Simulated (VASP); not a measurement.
The system is TiPd3.

```
Ti Pd
1.0
     0.00000    3.03000    3.03000
     3.03000    0.00000    3.03000
     3.03000    3.03000    0.00000
Ti Pd
1 3
Cartesian
  0.0000 0.0000 0.0000
  3.0300 3.0300 3.0300
  1.5150 1.5150 1.5150
  4.5450 4.5450 4.5450
```

| Item | Value |
| --- | --- |
| Program | VASP 6.6.1 |
| Task | relaxation of cell and atoms |
| Functional | PBEsol |
| Dispersion | D4 |
| Potentials or basis | VASP PAW PBE potentials, release 64 (Ti_sv, Pd) |
| Cutoff | 500 eV |
| k mesh | 6 × 6 × 6 |
| Occupations | gaussian, width 0.05 eV |
| Spin | no spin polarisation |

At the start: pressure 10.4 GPa; volume 13.91 Å³/atom.

Problem. Where does the relaxation end?

Solution. Over 3 steps the energy falls by 20.2 meV/atom and the volume is 14.58 Å³/atom (+4.8 %); space group Fm-3m (No. 225, to 0.1 Å) before and after.

The path:
```
step  energy change (eV)  largest force (eV/Å)  pressure (GPa)  volume (Å³)
   1              0.0000                0.0000           10.37        55.64
   2              0.1459                0.0000          -13.52        63.20
   3             -0.0808                0.0000           -0.22        58.31
```

Final structure:
```cif
data_structure
_symmetry_space_group_name_H-M 'P 1'
_symmetry_Int_Tables_number 1
_cell_length_a 4.3527
_cell_length_b 4.3527
_cell_length_c 4.3527
_cell_angle_alpha 60.000
_cell_angle_beta 60.000
_cell_angle_gamma 60.000
_cell_volume 58.31
loop_
_atom_site_label
_atom_site_type_symbol
_atom_site_fract_x
_atom_site_fract_y
_atom_site_fract_z
_atom_site_occupancy
Ti1 Ti 0.00000 0.00000 0.00000 1
Pd1 Pd 0.50000 0.50000 0.50000 1
Pd2 Pd 0.25000 0.25000 0.25000 1
Pd3 Pd 0.75000 0.75000 0.75000 1
```

Caveat: the PAW data sets were made with another functional, which shifts forces and pressure a little.

Timing: the PBEsol+D4 cell relaxation behind this (4 atoms in its input) took 72 s on one MPI rank of Intel Xeon Platinum 8259CL (Skylake/Cascade Lake). The command was `mpirun -np 1 vasp_std > vasp.out`. The host was shared, so the time is rough.
